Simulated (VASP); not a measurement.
# Na2S (Fm-3m) in VASP: further runs

Runs on Na2S. Level: PBEsol. Tasks: elastic constants.

All numbers are computed with VASP 6.6.1; they aren't measurements. Logs are shortened: lines on timing, memory, paths and dates and some standing lists are left out, and cuts for length are marked.

### Step 1. The cell of the first run

Symmetry: Fm-3m, No. 225, cubic system. The conventional cell has a = 6.433 Å, b = 6.433 Å, c = 6.433 Å, α = 90.00°, β = 90.00°, γ = 90.00°. Within 3.7 Å of Na (site symmetry -43m) lie 4 S at 2.79 Å and 6 Na at 3.22 Å. S (site symmetry m-3m) has 8 Na at 2.79 Å within 3.7 Å.

### Step 2. Elastic constants, PBEsol

Input file INCAR:

```
  PREC = Accurate
  ENCUT = 500
  EDIFF = 1E-8
  ISMEAR = 0
  SIGMA = 0.01
  LREAL = F
  LASPH = T
  NELM = 120
  ALGO = Normal
  ISIF = 3
  LWAVE = F
  LCHARG = T
  GGA = PS
  NBANDS = 17
  IBRION = 6
  NFREE = 2
  POTIM = 0.015
  NSW = 1
  GGA_COMPAT = F
```

Input file KPOINTS:

```
Automatic mesh
0
Gamma
  6 6 6
```

Input file POSCAR:

```
Na2S
1.0
    0.0000000000      3.2162785284      3.2162785284
    3.2162785284      0.0000000000      3.2162785284
    3.2162785284      3.2162785284      0.0000000000
Na S
2 1
Direct
    0.2500000000      0.2500000000      0.2500000000
    0.7500000000      0.7500000000      0.7500000000
    0.0000000000      0.0000000000      0.0000000000
```

Potentials or basis: VASP PAW PBE potentials, release 64 (Na_pv, S).

Run with:

```
cat potpaw_PBE.64/Na_pv/POTCAR potpaw_PBE.64/S/POTCAR > POTCAR
mpirun -np 1 vasp_std > vasp.out
```

OUTCAR:

```text
PREC = Accurate
   ENCUT = 500
   EDIFF = 1E-8
   ISMEAR = 0
   LREAL = F
   LASPH = T
   NELM = 120
   ISIF = 3
   GGA = PS
   IBRION = 6
   NFREE = 2
   POTIM = 0.015
   NSW = 1

 ion  position               nearest neighbor table
   1  0.250  0.250  0.250-   3 2.79   3 2.79   3 2.79   3 2.79
   2  0.750  0.750  0.750-   3 2.79   3 2.79   3 2.79   3 2.79
   3  0.000  0.000  0.000-   2 2.79   2 2.79   2 2.79   1 2.79   2 2.79   1 2.79   1 2.79   1 2.79

  LATTYP: Found a face centered cubic cell.
 ALAT       =     6.4325570568

  Lattice vectors:

 A1 = (   0.0000000000,   3.2162785284,   3.2162785284)
 A2 = (   3.2162785284,   0.0000000000,   3.2162785284)
 A3 = (   3.2162785284,   3.2162785284,   0.0000000000)

Analysis of symmetry for initial positions (statically):
=====================================================================
 Subroutine PRICEL returns:
 Original cell was already a primitive cell.

 Routine SETGRP: Setting up the symmetry group for a
 face centered cubic supercell.

 Subroutine GETGRP returns: Found 48 space group operations
 (whereof 48 operations were pure point group operations)
 out of a pool of 48 trial point group operations.

The static configuration has the point symmetry O_h .

Analysis of symmetry for dynamics (positions and initial velocities):
=====================================================================
 Subroutine PRICEL returns:
 Original cell was already a primitive cell.

 Routine SETGRP: Setting up the symmetry group for a
 face centered cubic supercell.

 Subroutine GETGRP returns: Found 48 space group operations
 (whereof 48 operations were pure point group operations)
 out of a pool of 48 trial point group operations.

The dynamic configuration has the point symmetry O_h .

 Subroutine INISYM returns: Found 48 space group operations
 (whereof 48 operations are pure point group operations),
 and found     1 'primitive' translations

----------------------------------------------------------------------------------------

                                     Primitive cell

  volume of cell :      66.5412

  direct lattice vectors                    reciprocal lattice vectors
     0.000000000  3.216278528  3.216278528    -0.155459173  0.155459173  0.155459173
     3.216278528  0.000000000  3.216278528     0.155459173 -0.155459173  0.155459173
     3.216278528  3.216278528  0.000000000     0.155459173  0.155459173 -0.155459173

  length of vectors
     4.548504715  4.548504715  4.548504715     0.269263186  0.269263186  0.269263186

  position of ions in fractional coordinates (direct lattice)
     0.250000000  0.250000000  0.250000000
     0.750000000  0.750000000  0.750000000
     0.000000000  0.000000000  0.000000000

  ion indices of the primitive-cell ions
   primitive index   ion index
                 1           1
                 2           2
                 3           3

----------------------------------------------------------------------------------------

 KPOINTS: Automatic mesh

Automatic generation of k-mesh.
 Grid dimensions read from file:
[... 102 lines left out ...]
  ext. energy  EPLUGINS =         0.00000000
  ---------------------------------------------------
  free energy    TOTEN  =       -10.36691918 eV

  energy without entropy =      -10.36691918  energy(sigma->0) =      -10.36691918

------------------------ aborting loop because EDIFF is reached ----------------------------------------

  FORCE on cell =-STRESS in cart. coord.  units (eV):
  Direction    XX          YY          ZZ          XY          YZ          ZX
  --------------------------------------------------------------------------------------
  -------------------------------------------------------------------------------------
  Total        0.4425093      0.4425093      0.4425093      0.0000000     -0.0000000     -0.0000000
  in kB       10.6547187     10.6547187     10.6547187      0.0000000     -0.0000000     -0.0000000
  external PRESSURE =      10.6547187 kB  Pullay stress =       0.0000000 kB
[... 92 lines left out ...]
  FREE ENERGIE OF THE ION-ELECTRON SYSTEM (eV)
  ---------------------------------------------------
  free  energy   TOTEN  =       -10.3574020000 eV

  energy  without entropy=      -10.3574020000  energy(sigma->0) =      -10.35740200

[... ionic steps 4 to 14 ...]

--------------------------------------- Ionic step       15  -------------------------------------------

 number of electron      19.9999995 magnetization

------------------------ aborting loop because EDIFF is reached ----------------------------------------
[... 69 lines left out ...]
--------------------------------------- Ionic step       17  -------------------------------------------

 number of electron      19.9999993 magnetization

 Free energy of the ion-electron system (eV)
  ---------------------------------------------------
  ext. energy  EPLUGINS =         0.00000000
  ---------------------------------------------------
  free energy    TOTEN  =       -10.36654023 eV

  energy without entropy =      -10.36654023  energy(sigma->0) =      -10.36654023

 E-fermi :   0.3968     XC(G=0):  -8.1467

 val. band max:        0.3314755654   @ k =   0.0000   0.0000   0.0000
 cond. band min:       2.8589248918   @ k =   0.0000   0.0000   0.0000
 fundamental gap:      2.5274493263
 Fermi energy:         0.3968333795

 k-point     1 :       0.0000    0.0000    0.0000
  band No.  band energies     occupation
      1     -21.6351      2.00000
      2     -21.6351      2.00000
      3     -21.6350      2.00000
      4     -21.5705      2.00000
      5     -21.5705      2.00000
      6     -21.5705      2.00000
[... 457 lines left out ...]
      4     -21.5826      2.00000
      5     -21.5799      2.00000
      6     -21.5577      2.00000
[... 9 lines left out ...]
     16      10.5512      0.00000
     17      13.7587      0.00000

 [... further k-points ...]

------------------------ aborting loop because EDIFF is reached ----------------------------------------

  FORCE on cell =-STRESS in cart. coord.  units (eV):
  Direction    XX          YY          ZZ          XY          YZ          ZX
  --------------------------------------------------------------------------------------
  -------------------------------------------------------------------------------------
  Total        0.4427663      0.4440887      0.4440887      0.0000000     -0.0000000      0.0000000
  in kB       10.6609073     10.6927478     10.6927478      0.0000000     -0.0000000      0.0000000
  external PRESSURE =      10.6821343 kB  Pullay stress =       0.0000000 kB
[... 18 lines left out ...]
  FREE ENERGIE OF THE ION-ELECTRON SYSTEM (eV)
  ---------------------------------------------------
  free  energy   TOTEN  =       -10.3665402273 eV

  energy  without entropy=      -10.3665402273  energy(sigma->0) =      -10.36654023

 INTERNAL STRAIN TENSORS FROM STRAINED CELLS
 ============================================

 INTERNAL STRAIN TENSOR FOR ION    1 for displacements in x,y,z  (eV/Angst):
          X           Y           Z          XY          YZ          ZX
  --------------------------------------------------------------------------------
  x    -0.00000    -0.00000    -0.00000    -0.00000    -1.85077    -0.00000
  y    -0.00000    -0.00000    -0.00000     0.00000     0.00000    -1.85107
  z     0.00000    -0.00000    -0.00000    -1.85126     0.00000    -0.00000

 INTERNAL STRAIN TENSORS FROM DISPLACED ATOMS
 ============================================

 INTERNAL STRAIN TENSOR FOR ION    1 for displacements in x,y,z  (eV/Angst):
          X           Y           Z          XY          YZ          ZX
  --------------------------------------------------------------------------------
  x    -0.00000    -0.00000    -0.00000     0.00000    -1.84974     0.00000
  y     0.00000    -0.00000     0.00000     0.00000     0.00000    -1.84974
  z     0.00000     0.00000    -0.00000    -1.84974     0.00000     0.00000

 INTERNAL STRAIN TENSOR FOR ION    3 for displacements in x,y,z  (eV/Angst):
          X           Y           Z          XY          YZ          ZX
  --------------------------------------------------------------------------------
  x     0.00000     0.00000     0.00000     0.00000     0.00000     0.00000
  y     0.00000     0.00000     0.00000     0.00000     0.00000     0.00000
  z     0.00000     0.00000     0.00000     0.00000     0.00000     0.00000

 Eigenvectors and eigenvalues of the dynamical matrix
 ----------------------------------------------------

   1 f  =    6.589527 THz    41.403218 2PiTHz  219.802953 cm-1    27.252081 meV
             X         Y         Z           dx          dy          dz
      1.608139  1.608139  1.608139     0.000000    0.000000   -0.452527
      4.824418  4.824418  4.824418     0.000000    0.000000   -0.452527
      0.000000  0.000000  0.000000     0.000000    0.000000    0.768400
[... 43 lines left out ...]
   9 f/i=    0.008697 THz     0.054642 2PiTHz    0.290088 cm-1     0.035966 meV
             X         Y         Z           dx          dy          dz
      1.608139  1.608139  1.608139    -0.025270   -0.542753    0.000000
      4.824418  4.824418  4.824418    -0.025270   -0.542753    0.000000
      0.000000  0.000000  0.000000    -0.029764   -0.639278    0.000000

--------------------------------------------------------------------------------------------------------

 ELASTIC MODULI CONTR FROM IONIC RELAXATION (kBar)
 Direction    XX          YY          ZZ          XY          YZ          ZX
 --------------------------------------------------------------------------------
 XX          -0.0000      0.0000     -0.0000      0.0000     -0.0000      0.0000
 YY           0.0000     -0.0000     -0.0000      0.0000     -0.0000     -0.0000
 ZZ          -0.0000     -0.0000     -0.0000     -0.0000     -0.0000      0.0000
 XY           0.0000      0.0000     -0.0000    -50.0843      0.0000      0.0000
 YZ          -0.0000     -0.0000     -0.0000      0.0000    -50.0843     -0.0000
 ZX           0.0000     -0.0000      0.0000      0.0000     -0.0000    -50.0843
 --------------------------------------------------------------------------------

 TOTAL ELASTIC MODULI (kBar)
 Direction    XX          YY          ZZ          XY          YZ          ZX
 --------------------------------------------------------------------------------
 XX         600.6966    203.1939    203.1939      0.0000     -0.0000      0.0000
 YY         203.1939    600.6966    203.1939      0.0000     -0.0000     -0.0000
 ZZ         203.1939    203.1939    600.6966     -0.0000     -0.0000      0.0000
 XY           0.0000      0.0000     -0.0000    191.9811      0.0000      0.0000
 YZ          -0.0000     -0.0000     -0.0000      0.0000    191.9811     -0.0000
 ZX           0.0000     -0.0000      0.0000      0.0000     -0.0000    191.9811
 --------------------------------------------------------------------------------
```

Wall time 5.3 min (1 thread of AMD EPYC 9R45 (Zen 5), shared host); peak memory 0.24 GiB.

What came out:

| Quantity | Value |
| --- | --- |
| Elastic constants C11, C12, C44 | 61, 21, 19 GPa |
| Voigt bulk modulus | 35 GPa |
| Highest phonon frequency at Γ, LO-TO splitting left out | 220 cm⁻¹ |

Phonon frequencies in cm⁻¹ (negative: imaginary):
```
              q point                    frequencies
(0.000, 0.000, 0.000)  0 0 0 197 197 197 220 220 220
```

Elastic tensor in Voigt notation (GPa, in the Cartesian axes of the cell as first typed):
```
61 21 21  0  0  0
21 61 21  0  0  0
21 21 61  0  0  0
 0  0  0 19  0  0
 0  0  0  0 19  0
 0  0  0  0  0 19
```

Clamped-ion elastic tensor (GPa):
```
61 21 21  0  0  0
21 61 21  0  0  0
21 21 61  0  0  0
 0  0  0 24  0  0
 0  0  0  0 24  0
 0  0  0  0  0 24
```

Note on the elastic constants: the cell is under a pressure of 1.1 GPa, the mean of the first three numbers on the first "in kB" line of OUTCAR. With IBRION = 6, VASP's tables follow a convention in which the nine constants of the upper-left block (C11, C12, …, C33) lack the cell's pressure, while stability, moduli and sound speeds follow from the slopes of stress against strain, which include it. So 1.1 GPa was added to those nine, and the others, such as C44, are unchanged. That makes C11 61 GPa in place of 60, and the Voigt bulk modulus 35 GPa in place of 34. The table in the OUTCAR excerpt is as VASP printed it.

Caveat: the cell is under stress, which shifts elastic constants; the PAW data sets were made with another functional, which shifts forces and pressure a little.

### Step 3. Elastic constants, PBEsol

This run uses another cell than the first one, of 22.90 Å³/atom.

Input file INCAR:

```
SYSTEM = Na2S
PREC = Accurate ; ENCUT = 500
EDIFF = 1E-8 ; ISMEAR = 0
SIGMA = 0.01 ; LREAL = .False.
LASPH = .True. ; NELM = 120
ALGO = Normal ; ISIF = 3
LWAVE = .False. ; LCHARG = .True.
GGA = PS ; NBANDS = 17
IBRION = 6 ; NFREE = 2
POTIM = 0.015 ; NSW = 1
GGA_COMPAT = .False.
```

Input file KPOINTS:

```
regular mesh
0
Gamma
  6 6 6
  0 0 0
```

Input file POSCAR:

```
Na2S
1.0
    0.0000000000      3.2506202990      3.2506202990
    3.2506202990      0.0000000000      3.2506202990
    3.2506202990      3.2506202990      0.0000000000
Na S
2 1
Direct
    0.2500000000      0.2500000000      0.2500000000
    0.7500000000      0.7500000000      0.7500000000
    0.0000000000      0.0000000000      0.0000000000
```

Potentials or basis: VASP PAW PBE potentials, release 64 (Na_pv, S).

Run with:

```
cat potpaw_PBE.64/Na_pv/POTCAR potpaw_PBE.64/S/POTCAR > POTCAR
mpirun -np 1 vasp_std > vasp.out
```

OUTCAR:

```text
SYSTEM = Na2S
   PREC = Accurate
   ENCUT = 500
   EDIFF = 1E-8
   ISMEAR = 0
   LREAL = .False.
   LASPH = .True.
   NELM = 120
   ISIF = 3
   GGA = PS
   IBRION = 6
   NFREE = 2
   POTIM = 0.015
   NSW = 1

 ion  position               nearest neighbor table
   1  0.250  0.250  0.250-
   2  0.750  0.750  0.750-
   3  0.000  0.000  0.000-

  LATTYP: Found a face centered cubic cell.
 ALAT       =     6.5012405980

  Lattice vectors:

 A1 = (   0.0000000000,   3.2506202990,   3.2506202990)
 A2 = (   3.2506202990,   0.0000000000,   3.2506202990)
 A3 = (   3.2506202990,   3.2506202990,   0.0000000000)
[... 904 lines left out ...]
  --------------------------------------------------------------------------------
  x    -0.00000    -0.00000    -0.00000     0.00000    -1.46758     0.00000
  y    -0.00000     0.00000    -0.00000     0.00000     0.00000    -1.46758
  z    -0.00000    -0.00000     0.00000    -1.46758     0.00000     0.00000

 INTERNAL STRAIN TENSOR FOR ION    3 for displacements in x,y,z  (eV/Angst):
          X           Y           Z          XY          YZ          ZX
  --------------------------------------------------------------------------------
  x     0.00000     0.00000     0.00000     0.00000     0.00000     0.00000
  y     0.00000     0.00000     0.00000     0.00000     0.00000     0.00000
  z     0.00000     0.00000     0.00000     0.00000     0.00000     0.00000

 Eigenvectors and eigenvalues of the dynamical matrix
 ----------------------------------------------------

   1 f  =    6.180797 THz    38.835096 2PiTHz  206.169212 cm-1    25.561713 meV
             X         Y         Z           dx          dy          dz
      1.625310  1.625310  1.625310    -0.443679   -0.073927   -0.048157
      4.875930  4.875930  4.875930    -0.443679   -0.073927   -0.048157
      0.000000  0.000000  0.000000     0.753829    0.125605    0.081821
[... 43 lines left out ...]
   9 f/i=    0.009991 THz     0.062776 2PiTHz    0.333268 cm-1     0.041320 meV
             X         Y         Z           dx          dy          dz
      1.625310  1.625310  1.625310    -0.000423    0.058036   -0.540367
      4.875930  4.875930  4.875930    -0.000423    0.058036   -0.540367
      0.000000  0.000000  0.000000    -0.000498    0.068316   -0.636084

--------------------------------------------------------------------------------------------------------

 ELASTIC MODULI CONTR FROM IONIC RELAXATION (kBar)
 Direction    XX          YY          ZZ          XY          YZ          ZX
 --------------------------------------------------------------------------------
 XX          -0.0000     -0.0000     -0.0000     -0.0000     -0.0000     -0.0000
 YY          -0.0000     -0.0000     -0.0000     -0.0000     -0.0000      0.0000
 ZZ          -0.0000     -0.0000     -0.0000      0.0000     -0.0000     -0.0000
 XY          -0.0000     -0.0000      0.0000    -33.4567      0.0000      0.0000
 YZ          -0.0000     -0.0000     -0.0000      0.0000    -33.4567     -0.0000
 ZX          -0.0000      0.0000     -0.0000      0.0000     -0.0000    -33.4567
 --------------------------------------------------------------------------------

 TOTAL ELASTIC MODULI (kBar)
 Direction    XX          YY          ZZ          XY          YZ          ZX
 --------------------------------------------------------------------------------
 XX         565.4849    170.6890    170.6890     -0.0000     -0.0000     -0.0000
 YY         170.6890    565.4849    170.6890     -0.0000     -0.0000      0.0000
 ZZ         170.6890    170.6890    565.4849      0.0000     -0.0000     -0.0000
 XY          -0.0000     -0.0000      0.0000    180.8708      0.0000      0.0000
 YZ          -0.0000     -0.0000     -0.0000      0.0000    180.8708     -0.0000
 ZX          -0.0000      0.0000     -0.0000      0.0000     -0.0000    180.8708
 --------------------------------------------------------------------------------
```

OSZICAR:

```text
N       E                     dE             d eps       ncg     rms          rms(c)
DAV:   1     0.145252796868E+03    0.14525E+03   -0.10117E+04   544   0.119E+03
DAV:   2    -0.643575942114E+00   -0.14590E+03   -0.14156E+03   600   0.315E+02
DAV:   3    -0.109681892351E+02   -0.10325E+02   -0.10276E+02   655   0.857E+01
[... 213 lines left out ...]
DAV:  10    -0.103744763681E+02    0.46175E-06   -0.45840E-07  1134   0.254E-03    0.190E-02
DAV:  11    -0.103744762406E+02    0.12751E-06   -0.21426E-07  1164   0.187E-03    0.135E-02
DAV:  12    -0.103744762045E+02    0.36093E-07   -0.42778E-08  1188   0.889E-04    0.989E-03
DAV:  13    -0.103744761904E+02    0.14135E-07   -0.83534E-09   675   0.444E-04    0.691E-03
DAV:  14    -0.103744761878E+02    0.25580E-08   -0.25133E-09   548   0.312E-04
  17 F= -.10374476E+02 E0= -.10374476E+02  d E =-.132005E-82
```

Run time: 5.4 min. Hardware: 1 thread of AMD EPYC 9R45 (Zen 5), shared host; peak memory 0.24 GiB.

Results:

* Elastic constants C11, C12, C44: 57, 17, 18 GPa
* Voigt bulk modulus: 30 GPa
* Highest phonon frequency at Γ, LO-TO splitting left out: 206 cm⁻¹

Phonon frequencies in cm⁻¹ (negative: imaginary):
```
              q point                    frequencies
(0.000, 0.000, 0.000)  0 0 0 188 188 188 206 206 206
```

Elastic tensor in Voigt notation (GPa, in the Cartesian axes of the cell as first typed):
```
57 17 17  0  0  0
17 57 17  0  0  0
17 17 57  0  0  0
 0  0  0 18  0  0
 0  0  0  0 18  0
 0  0  0  0  0 18
```

Clamped-ion elastic tensor (GPa):
```
57 17 17  0  0  0
17 57 17  0  0  0
17 17 57  0  0  0
 0  0  0 21  0  0
 0  0  0  0 21  0
 0  0  0  0  0 21
```

Caveat: the PAW data sets were made with another functional, which shifts forces and pressure a little.
